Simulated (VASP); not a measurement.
BaTiO3:

```xyz
5
Lattice="3.9841 0.0000 0.0000 0.0000 2.8371 2.8458 0.0000 -2.8371 2.8458" Properties=species:S:1:pos:R:3 pbc="T T T"
Ba    0.0000    0.0000    0.0000
Ti    1.9921    0.0000    2.8908
O     0.0000    0.0000    2.8008
O     1.9921   -1.3936    4.2579
O     1.9921    1.3936    4.2579
```

Base run:

| Item | Value |
| --- | --- |
| Program | VASP 6.6.1 |
| Functional | PBE |
| Potentials or basis | VASP PAW PBE potentials, release 64 (Ba_sv, Ti_sv, O) |
| Cutoff | 520 eV |
| k mesh | 8 × 8 × 8 |
| Occupations | gaussian, width 0.02 eV |
| Spin | no spin polarisation |

Its results: pressure 3.7 GPa; largest force 0.181 eV/Å.

Q: The run is repeated on the same cell with these changes: k mesh from 8 × 8 × 8 to 1 × 1 × 1. What comes out?

A: Pressure 52.1 GPa; largest force 22.586 eV/Å.

Caveats: some runs use coarse meshes; the cell stands under pressure (at least some runs); forces of over 1 eV/Å act on the atoms, so gaps and moduli don't describe the material at rest (at least some runs).

Of two timed runs behind this (PBE single point; inputs of 5 atoms), the shorter needed 8.6 s of wall time and the longer 1.7 min, on one MPI rank of Intel Xeon 6975P-C (Granite Rapids). Launch command of the longer: `mpirun -np 1 vasp_std > vasp.out`. The hosts were shared with other jobs, which can slow a run.
